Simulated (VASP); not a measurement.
Here is a VASP 6.6.1 calculation.

The input INCAR:

```
PREC = Accurate ; ENCUT = 600
EDIFF = 1E-6 ; ISMEAR = 0
SIGMA = 0.05 ; LREAL = F
LASPH = T ; NELM = 120
ALGO = Normal ; ISIF = 2
LWAVE = F ; LCHARG = F
GGA = PE ; NBANDS = 24
GGA_COMPAT = F
```

Contents of KPOINTS:

```
regular mesh
0
Gamma
  8 8 8
```

The input POSCAR:

```
YRe3
1.0
    4.2082085475      0.0000000000      0.0000000000
    0.0000000000      4.2082085475      0.0000000000
    0.0000000000      0.0000000000      4.2082085475
Y Re
1 3
Direct
    0.0000000000      0.0000000000      0.0000000000
    0.0000000000      0.5000000000      0.5000000000
    0.5000000000      0.5000000000      0.0000000000
    0.5000000000      0.0000000000      0.5000000000
```

Potentials or basis: VASP PAW PBE potentials, release 64 (Y_sv, Re).

Launch:

```bash
$ cat potpaw_PBE.64/Y_sv/POTCAR potpaw_PBE.64/Re/POTCAR > POTCAR
$ mpirun -np 1 vasp_std > vasp.out
```

Problem. Predict the pressure.

Solution. -12.6 GPa.

Problem. Predict the band gap on the k mesh.

Solution. Zero (bands 16 and 17 overlap by 1.82 eV).

Caveat: the cell stands under tension; spin-orbit coupling is left out, which moves the levels of the heavy elements.

Time and hardware: the PBE single point behind this (4 atoms in its input) took 56 s of wall time on one MPI rank of Intel Xeon 8481C. The host was shared with other jobs.
